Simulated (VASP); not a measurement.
A run of VASP 6.6.1 is set up as follows.

File INCAR:

```
ALGO = Normal
EDIFF = 1E-6
ENCUT = 520
GGA = CA
GGA_COMPAT = F
ISIF = 2
ISMEAR = -1
LASPH = T
LCHARG = F
LREAL = F
LWAVE = F
NBANDS = 102
NELECT = 170.0
NELM = 120
PREC = Accurate
SIGMA = 0.01
```

The input KPOINTS:

```
Automatic mesh
0
Gamma
  1 1 1
  0.25 0.25 0.25
```

The input POSCAR:

```
YHf7O15
1.0
   -0.8929106200      5.2124939800      5.2775973300
    4.2687115500      0.0000000000      5.2725637200
    5.1616221700      5.2124939800     -0.0050336100
Hf Y O
7 1 15
Direct
    0.4420883000      0.2646446700      0.0103425600
    0.9558884600      0.7839465700      0.5174769200
    0.0049414400      0.7804674200      0.9573883100
    0.5153457200      0.2790630600      0.4398072900
    0.0800384600      0.2202888800      0.4780790900
    0.5522288100      0.7369262400      0.9859603900
    0.9813394700      0.2281589700      0.0529235900
    0.4812713800      0.7195991800      0.5543028700
    0.1361767500      0.8523732400      0.6100268700
    0.6404474900      0.3348575800      0.1006102100
    0.0980427900      0.4187066600      0.1420824300
    0.6328222100      0.8890680900      0.6262102400
    0.3558150400      0.6535550900      0.9077828900
    0.8680168600      0.1646303000      0.3970007900
    0.3916818100      0.0984224000      0.3591585500
    0.9001465800      0.5838192600      0.8577856800
    0.2947097700      0.0274972800      0.0504103900
    0.0195757300      0.1436724900      0.7980291100
    0.5635631200      0.5996535400      0.2930665200
    0.1787039200      0.4711831400      0.4696703300
    0.6940708000      0.9643726600      0.9613023200
    0.4688695700      0.3558481400      0.6976482300
    0.9440772800      0.8738511800      0.2117633600
```

Potentials or basis: VASP PAW LDA potentials, release 64 (Hf_pv, Y_sv, O).

Run with:

```sh
$ cat potpaw_LDA.64/Hf_pv/POTCAR potpaw_LDA.64/Y_sv/POTCAR potpaw_LDA.64/O/POTCAR > POTCAR
$ mpirun -np 1 vasp_std > vasp.out
```

(1) Estimate the largest force.

## Answers

(1) 0.547 eV/Å.

Caveat: the k points lie up to 0.55 Å⁻¹ apart; the cell carries a net charge on a neutralising background, which shifts energy and pressure.

Run time: the LDA single point behind this (23 atoms in its input) took 3.3 min of wall time on one MPI rank of Intel Xeon 8481C. The host was shared with other jobs.
